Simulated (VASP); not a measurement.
# ZnSb2C (P1) in VASP: single point with r2SCAN

Aim: the single point of ZnSb2C with r2SCAN.

All numbers are computed with VASP 6.6.1; they aren't measurements. Logs are shortened: lines on timing, memory, paths and dates and some standing lists are left out, and cuts for length are marked.

## Step 1: The cell of the first run

The typed cell holds 16 atoms: a = 7.655 Å, b = 7.655 Å, c = 5.971 Å, α = 90.00°, β = 90.00°, γ = 90.00°.

## Step 2: Single point, r2SCAN

File POSCAR:

```
ZnSb2C
1.0
    7.6547581630      0.0000000000      0.0000000000
    0.0000000000      7.6547581630      0.0000000000
    0.0000000000      0.0000000000      5.9708967051
Zn Sb C
4 8 4
Direct
    0.0938434611      0.0070673689      0.0128841619
   -0.0312783232      0.5215920497     -0.0207975462
    0.4852052698      0.0030903654      0.0239511764
    0.5195213115      0.4851976928     -0.0116243846
   -0.0057774523      0.2582421231      0.2574990116
    0.2688578733      0.0024785891      0.6439103186
   -0.0132980034      0.7521383272      0.2721750317
    0.2393281356      0.5265343351      0.7214685185
    0.4990323559      0.2785297660      0.2932753800
    0.7769000501     -0.0166836100      0.7720957551
    0.4881834175      0.7322162086      0.3006114640
    0.7427232682      0.4811281979      0.7174749810
    0.2343910757      0.2713270564      0.4965910727
    0.2425863705      0.7286312489      0.4852783666
    0.7865782134      0.1897413307      0.5210616016
    0.7913347321      0.7210863991      0.5279999229
```

File INCAR.step1:

```
SYSTEM = ZnSb2C
PREC = Accurate
ENCUT = 520
ISMEAR = -1
SIGMA = 0.19
LREAL = Auto
LASPH = .True.
NELM = 80
NBANDS = 66
GGA = PE
ALGO = Normal
EDIFF = 1E-4
LWAVE = .True.
LCHARG = .False.
```

File INCAR.step2:

```
SYSTEM = ZnSb2C
PREC = Accurate
ENCUT = 520
EDIFF = 1E-6
ISMEAR = -1
SIGMA = 0.19
LREAL = Auto
LASPH = .True.
NELM = 80
ALGO = Normal
ISIF = 2
LWAVE = .False.
LCHARG = .True.
METAGGA = R2SCAN
LMIXTAU = .True.
LELF = .True.
LVHAR = .True.
NBANDS = 66
ISTART = 1
```

File KPOINTS:

```
regular mesh
0
Gamma
  2 2 2
  0 0 0
```

Potentials or basis: VASP PAW PBE potentials, release 64 (Zn, Sb, C).

Run with:

```console
cat potpaw_PBE.64/Zn/POTCAR potpaw_PBE.64/Sb/POTCAR potpaw_PBE.64/C/POTCAR > POTCAR
cp INCAR.step1 INCAR
mpirun -np 1 vasp_std > vasp.out
cp INCAR.step2 INCAR
mpirun -np 1 vasp_std > vasp.out
```

OUTCAR:

```text
SYSTEM = ZnSb2C
   PREC = Accurate
   ENCUT = 520
   EDIFF = 1E-6
   ISMEAR = -1
   LREAL = Auto
   LASPH = .True.
   NELM = 80
   ISIF = 2
   METAGGA = R2SCAN
   ISTART = 1

 ion  position               nearest neighbor table
   1  0.094  0.007  0.013-   5 2.53   6 2.58   7 2.62  10 2.83   3 3.00
   2  0.969  0.522  0.979-  12 2.35   7 2.49   8 2.58   5 2.62
   3  0.485  0.003  0.024-  11 2.65   9 2.65  10 2.70   6 2.81   1 3.00
   4  0.520  0.485  0.988-  12 2.35   9 2.42  11 2.67   8 2.69
   5  0.994  0.258  0.257-  15 2.30  13 2.33   1 2.53   2 2.62   6 3.68  12 3.76   7 3.78
   6  0.269  0.002  0.644-  13 2.25  14 2.31   1 2.58   3 2.81  11 3.36   9 3.46   7 3.64   8 3.68
                             5 3.68
   7  0.987  0.752  0.272-  16 2.15  14 2.34   2 2.49   1 2.62   6 3.64   8 3.73   5 3.78
   8  0.239  0.527  0.721-  14 2.09  13 2.37   2 2.58   4 2.69  11 3.52   6 3.68   7 3.73   9 3.75
[... 6 lines left out ...]
  12  0.743  0.481  0.717-  16 2.19   2 2.35   4 2.35  15 2.54   9 3.51  11 3.70   5 3.76
  13  0.234  0.271  0.497-   6 2.25   5 2.33   9 2.36   8 2.37
  14  0.243  0.729  0.485-   8 2.09  11 2.18   6 2.31   7 2.34
  15  0.787  0.190  0.521-  10 2.18   5 2.30  12 2.54   9 2.68
  16  0.791  0.721  0.528-   7 2.15  12 2.19  10 2.48  11 2.69

  LATTYP: Found a simple tetragonal cell.
 ALAT       =     7.6547581630
 C/A-ratio  =     0.7800242121

  Lattice vectors:

 A1 = (   7.6547581630,   0.0000000000,   0.0000000000)
 A2 = (   0.0000000000,   7.6547581630,   0.0000000000)
 A3 = (   0.0000000000,   0.0000000000,   5.9708967051)

Analysis of symmetry for initial positions (statically):
=====================================================================
 Subroutine PRICEL returns:
 Original cell was already a primitive cell.

 Routine SETGRP: Setting up the symmetry group for a
 simple tetragonal supercell.

 Subroutine GETGRP returns: Found  1 space group operations
 (whereof  1 operations were pure point group operations)
 out of a pool of 16 trial point group operations.

The static configuration has the point symmetry C_1 .

Analysis of symmetry for dynamics (positions and initial velocities):
=====================================================================
 Subroutine PRICEL returns:
 Original cell was already a primitive cell.

 Routine SETGRP: Setting up the symmetry group for a
 simple tetragonal supercell.

[... 117 lines left out ...]
   EDIFFG = 0.1E-04   stopping-criterion for IOM
   NSW    =      0    number of steps for IOM
   IBRION =     -1    ionic relax: 0-MD 1-quasi-New 2-CG
   NFREE  =      0    steps in history (QN), initial steepest desc. (CG)
   ISIF   =      2    stress and relaxation
   ISYM   =      2    0-nonsym 1-usesym 2-fastsym
   POTIM  = 0.5000    time-step for ionic-motion
   TEBEG  =    0.0;   TEEND  =   0.0 temperature during run
   PSTRESS=    0.0 pullay stress
   NELECT =     104.0000    total number of electrons
   NUPDOWN=      -1.0000    fix difference up-down
   EMIN   =  10.00;   EMAX   =-10.00  energy-range for DOS
   EFERMI =   0.00;   METHOD = LEGACY
   ISMEAR =    -1;   SIGMA  =   0.19  broadening in eV -4-tet -1-fermi 0-gaus
   EFERMI_NEDOS =   21; number of points for ismear=-14 and -15
   IALGO  =     38    algorithm
   IMIX   =      4    mixing-type and parameters
     AMIX     =   0.40;   BMIX     =  1.00
     AMIX_MAG =   1.60;   BMIX_MAG =  1.00
  volume/ion in A,a.u.               =      21.87       147.56
  Fermi-wavevector in a.u.,A,eV,Ry     =   1.092576  2.064670 16.241587  1.193723
  Thomas-Fermi vector in A             =   2.228845
   LORBIT       =      0    0 simple, 1 ext, 2 COOP (PROOUT), +10 PAW based schemes
   METAGGA = R2SCAN    functional components
   LHFCALC =     F    Hartree Fock is set to
   AEXX    =    0.0000 exact exchange contribution
   IVDW    =     0    specifies the selected vdW correction
   LEPSILON=     F    determine dielectric tensor
   LRPA    =     F    only Hartree local field effects (RPA)
 non-spin polarized calculation
  energy-cutoff  :      520.00
  volume of cell :      349.87
 maximum number of plane-waves:      9444
 NGX is ok and might be reduce to    60
   NGX = 29   NGY = 29   NGZ = 23

 number of electron     104.0000016 magnetization

 Free energy of the ion-electron system (eV)
  ---------------------------------------------------
  ext. energy  EPLUGINS =         0.00000000
  ---------------------------------------------------
  free energy    TOTEN  =      -267.52513886 eV

  energy without entropy =     -266.90293416  energy(sigma->0) =     -267.21403651

 E-fermi :   5.9235     XC(G=0): -10.3530

 val. band max:        5.9173188169   @ k =   0.0000   0.5000   0.5000
 cond. band min:       6.0319219227   @ k =   0.0000   0.0000   0.0000
 fundamental gap:      0.1146031058
 Fermi energy:         5.9235495683

 k-point     1 :       0.0000    0.0000    0.0000
  band No.  band energies     occupation
      1      -8.7309      2.00000
      2      -7.4321      2.00000
      3      -7.1827      2.00000
      4      -5.9507      2.00000
      5      -5.4095      2.00000
      6      -5.0290      2.00000
[... 525 lines left out ...]
     63       9.0922      0.00000
     64       9.3177      0.00000
 [bands above 64 left out]

------------------------ aborting loop because EDIFF is reached ----------------------------------------

  FORCE on cell =-STRESS in cart. coord.  units (eV):
  Direction    XX          YY          ZZ          XY          YZ          ZX
  --------------------------------------------------------------------------------------
  -------------------------------------------------------------------------------------
  Total        0.3348262      1.2672323      2.1126127     -0.0994936     -2.4342509     -0.0931130
  in kB        1.5333013      5.8031566      9.6744875     -0.4556203    -11.1473955     -0.4264010
  external PRESSURE =       5.6703151 kB  Pullay stress =       0.0000000 kB

 VOLUME and BASIS-vectors are now :
 -----------------------------------------------------------------------------
  energy-cutoff  :      520.00
  volume of cell :      349.87
      direct lattice vectors                 reciprocal lattice vectors
     7.654758163  0.000000000  0.000000000     0.130637700  0.000000000  0.000000000
     0.000000000  7.654758163  0.000000000     0.000000000  0.130637700  0.000000000
     0.000000000  0.000000000  5.970896705     0.000000000  0.000000000  0.167479032

 POSITION                                       TOTAL-FORCE (eV/Angst)
 -----------------------------------------------------------------------------------
      0.71835      0.05410      0.07693        -0.310244     -0.183080     -0.367840
      7.41533      3.99266      5.84672         1.268969     -0.162699      1.078162
      3.71413      0.02366      0.14301        -0.289866     -0.086376     -0.339348
      3.97681      3.71407      5.90149        -1.670360      1.027725      0.003916
      7.61053      1.97678      1.53750         0.265223     -0.099195      1.719274
      2.05804      0.01897      3.84472         0.414781      0.099911      0.772990
[... 8 lines left out ...]
      6.02107      1.45242      3.11121        -0.522613      1.647771     -0.595131
      6.05748      5.51974      3.15263        -1.269511      1.159006      0.064399
 -----------------------------------------------------------------------------------
    total drift:                               -0.079015     -0.011883     -0.006250

  FREE ENERGIE OF THE ION-ELECTRON SYSTEM (eV)
  ---------------------------------------------------
  free  energy   TOTEN  =      -267.5251388578 eV

  energy  without entropy=     -266.9029341598  energy(sigma->0) =     -267.21403651
```

Wall time 10 min (1 thread of AMD EPYC 9R45 (Zen 5), shared host); peak memory 0.49 GiB.

What came out:

```yaml
Free_energy: -267.5251 eV
Pressure: 0.6 GPa
Largest_force: 3.345 eV/Å
Band_gap_on_the_k_mesh: zero (bands 52 and 53 overlap by 0.25 eV)
```

Forces on the atoms (eV/Å):
```
Zn  -0.310 -0.183 -0.368
Zn   1.269 -0.163  1.078
Zn  -0.290 -0.086 -0.339
Zn  -1.670  1.028  0.004
Sb   0.265 -0.099  1.719
Sb   0.415  0.100  0.773
Sb   0.623  0.034  1.097
Sb  -0.031 -1.462  0.303
Sb  -0.226 -1.634  1.758
Sb   0.510 -0.672 -1.064
Sb   0.825  0.360 -0.073
Sb   0.642 -1.105 -3.091
C    0.241  0.641 -0.569
C   -0.469  0.436 -0.696
C   -0.523  1.648 -0.595
C   -1.270  1.159  0.064
```

Levels at points of the mesh, in eV from the Fermi level:
| k point | band 48 | band 49 | band 50 | band 51 | band 52 | band 53 | band 54 | band 55 | band 56 | band 57 |
| --- | --- | --- | --- | --- | --- | --- | --- | --- | --- | --- |
| (0.00, 0.00, 0.00) | -1.76 | -1.07 | -0.33 | -0.15 | -0.05 | 0.11 | 0.48 | 0.53 | 0.74 | 0.97 |
| (0.50, 0.00, 0.00) | -2.06 | -1.86 | -1.67 | -0.55 | -0.27 | 0.29 | 0.69 | 0.80 | 1.12 | 1.35 |
| (0.00, 0.50, 0.00) | -2.17 | -1.87 | -1.61 | -0.53 | -0.38 | 0.48 | 0.80 | 0.82 | 1.06 | 1.66 |
| (0.50, 0.50, 0.00) | -2.33 | -1.73 | -1.55 | -1.45 | -1.04 | 0.37 | 0.53 | 0.83 | 0.86 | 1.03 |
| (0.00, 0.00, 0.50) | -1.77 | -1.03 | -0.98 | -0.49 | -0.33 | -0.26 | 0.31 | 0.58 | 0.75 | 1.65 |
| (0.50, 0.00, 0.50) | -2.14 | -1.88 | -1.80 | -0.16 | -0.12 | 0.27 | 0.39 | 0.67 | 1.11 | 1.24 |
| (0.00, 0.50, 0.50) | -2.04 | -1.79 | -1.63 | -0.31 | -0.01 | 0.20 | 0.39 | 0.80 | 1.00 | 1.77 |
| (0.50, 0.50, 0.50) | -1.71 | -1.60 | -1.28 | -1.02 | -0.75 | 0.61 | 0.86 | 1.00 | 1.21 | 1.48 |

Caveat: the k points lie up to 0.53 Å⁻¹ apart; the atoms stand as in a frame of molecular dynamics; semilocal functionals underestimate gaps, and a narrow one can read as zero; the PAW data sets were made with another functional, which shifts forces and pressure a little; spin-orbit coupling is left out, which moves the levels of the heavy elements.

The gap in the log of VASP goes by the Fermi energy; the results here count the filled bands.